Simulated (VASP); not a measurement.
A run of VASP 6.6.1 is set up as follows.

Contents of INCAR:

```
SYSTEM = HoSiI4
  ALGO = Normal
  EDIFF = 1E-7
  EDIFFG = -0.08
  ENCUT = 500
  GGA = PE
  GGA_COMPAT = .FALSE.
  IBRION = 2
  ISIF = 3
  ISMEAR = 0
  LASPH = .TRUE.
  LCHARG = .FALSE.
  LMAXMIX = 6
  LREAL = .FALSE.
  LWAVE = .FALSE.
  NELM = 200
  NELMIN = 4
  NSW = 36
  PREC = Accurate
  SIGMA = 0.2
```

Contents of KPOINTS:

```
k-points
0
G
  3 3 2
  0 0 0
```

The input POSCAR:

```
HoSiI4
1.0
    4.4010197500     -3.1964226700      0.0000000000
    4.4010197500      3.1964226700      0.0000000000
   -0.9335995200      0.0000000000      7.6322939900
Ho Si I
1 1 4
Direct
    0.5000000000      0.5000000000      0.0000000000
    0.0000000000      0.0000000000      0.0000000000
    0.0000000000      0.5000000000      0.0000000000
    0.5000000000      0.0000000000      0.0000000000
    0.5000000000      0.5000000000      0.5000000000
    0.0000000000      0.0000000000      0.5000000000
```

Potentials or basis: VASP PAW PBE potentials, release 64 (Ho_3, Si, I), 4f in core.

Launch:

```console
$ cat potpaw_PBE.64/Ho_3/POTCAR potpaw_PBE.64/Si/POTCAR potpaw_PBE.64/I/POTCAR > POTCAR
$ mpirun -np 1 vasp_std > vasp.out
```

(1) Estimate the relaxed cell.

(2) Estimate the relaxed volume.

Results:

(1) a = 6.114 Å, b = 6.114 Å, c = 5.981 Å, α = 88.47°, β = 88.47°, γ = 87.19°.

(2) 37.19 Å³/atom.

Caveat: the k points lie up to 0.53 Å⁻¹ apart in the final cell, too coarse for converged energies and pressures of a metal; a cell axis changed by over 15 % at a fixed basis, so the end point is rough; an odd number of electrons without spin polarisation forces a metal; a magnetic or distorted state may lie lower; the run has no spin polarisation.

Run time: the PBE cell relaxation behind this (6 atoms in its input) took 11 min of wall time on one MPI rank of Intel Xeon Platinum 8259CL (Skylake/Cascade Lake). The host was shared with other jobs.
